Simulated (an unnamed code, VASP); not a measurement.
**Se in VASP and in the unnamed code**

```
Se
1.0
     4.11588    0.00000    0.00000
     0.00000    8.23882    0.00000
     0.00000    0.00000    2.71733
Se
4
Direct
  0.68500 0.38090 0.50005
  0.81500 0.88090 0.49995
  0.31500 0.61910 0.50005
  0.18500 0.11910 0.49995
```

Alike in both runs: functional PBE; dispersion D3(BJ); k mesh 10 × 6 × 16; occupations gaussian, width 0.1 eV; no spin polarisation.

The unnamed code relaxed the structure, and its values are those at the end. VASP's run is a single point on that final structure, the one shown.

```csv
,VASP,unnamed code
version,VASP 6.6.1,unnamed code
potentials or method,"VASP PAW PBE potentials, release 64 (Se)","scalar-relativistic, plane waves, PAW"
plane-wave cutoff (eV),500,420
valence electrons in the cell,24,64
```

VASP gave:

```
gap on the k mesh at the Fermi level (eV) : none
pressure (GPa)                            : 0.1
rms of the force components (eV/Å)        : 0.008
```

Q: Which values does the unnamed code return?

A: gap on the k mesh at the Fermi level (eV): none; pressure (GPa): 0.0; rms of the force components (eV/Å): 0.002.

A gap of «none» marks a metal or a gap that the smearing closes. VASP's potentials hold 24 valence electrons a cell and the unnamed code's 64, so a difference there can come from the potentials and not from the codes.
